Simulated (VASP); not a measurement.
# BN: elastic constants with PBEsol

Crystal: BN.

```
B N
1.0
     2.52605    0.00000    0.00000
    -1.26302    2.18762    0.00000
     0.00000    0.00000    4.17912
B N
2 2
Direct
  0.66667 0.33333 0.99966
  0.33333 0.66667 0.49966
  0.66667 0.33333 0.62534
  0.33333 0.66667 0.12534
```

| Property | Result |
| --- | --- |
| Program | VASP 6.6.1 |
| Task | elastic constants |
| Functional | PBEsol |
| Potentials or basis | VASP PAW PBE potentials, release 64 (B, N) |
| Cutoff | 600 eV |
| k mesh | 12 × 12 × 6 |
| Occupations | gaussian, width 0.01 eV |
| Spin | no spin polarisation |
| Dipole correction | no |
| Ions in elastic constants | relaxed |
| Further INCAR settings | ALGO = Normal; EDIFF = 1e-08; NBANDS = 16; IBRION = 6; POTIM = 0.015; NSW = 1; ISIF = 3 |

| Quantity | Value |
| --- | --- |
| Voigt bulk modulus | 414 GPa |
| Highest phonon frequency at Γ, LO-TO splitting left out | 1131 cm⁻¹ |

Phonon frequencies in cm⁻¹ (negative: imaginary):
```csv
q point,frequencies
"(0.000, 0.000, 0.000)",0 0 0 470 470 992 992 996 1054 1085 1085 1131
```

Elastic tensor in Voigt notation (GPa, in the Cartesian axes of the cell as first typed):
```
 997  161   74    0    0    0
 161  997   74    0    0    0
  74   74 1110    0    0    0
   0    0    0  341    0    0
   0    0    0    0  341    0
   0    0    0    0    0  418
```

Clamped-ion elastic tensor (GPa):
```
1018  146   72    0    0    0
 146 1018   72    0    0    0
  72   72 1113    0    0    0
   0    0    0  348    0    0
   0    0    0    0  348    0
   0    0    0    0    0  436
```

Wall time 24 min on 1 thread of Intel(R) Xeon(R) Platinum 8259CL CPU @ 2.50GHz (Skylake/Cascade Lake) (shared host), peak memory 0.4 GiB.

Pressure term: the cell is under a pressure of 7.4 GPa, the mean of the first three numbers on the first "in kB" line of OUTCAR. By the convention of its IBRION = 6 tables, VASP leaves the pressure out of the nine constants of the upper-left block (C11, C12, …, C33). The slopes of stress against strain, which give the moduli and decide stability, include it. So 7.4 GPa was added to those nine, and the others, such as C44, are unchanged. That makes C11 997 GPa in place of 990, and the Voigt bulk modulus 414 GPa in place of 406.

Caveat: the cell is under stress, which shifts elastic constants; the PAW data sets were made with another functional, which shifts forces and pressure a little.
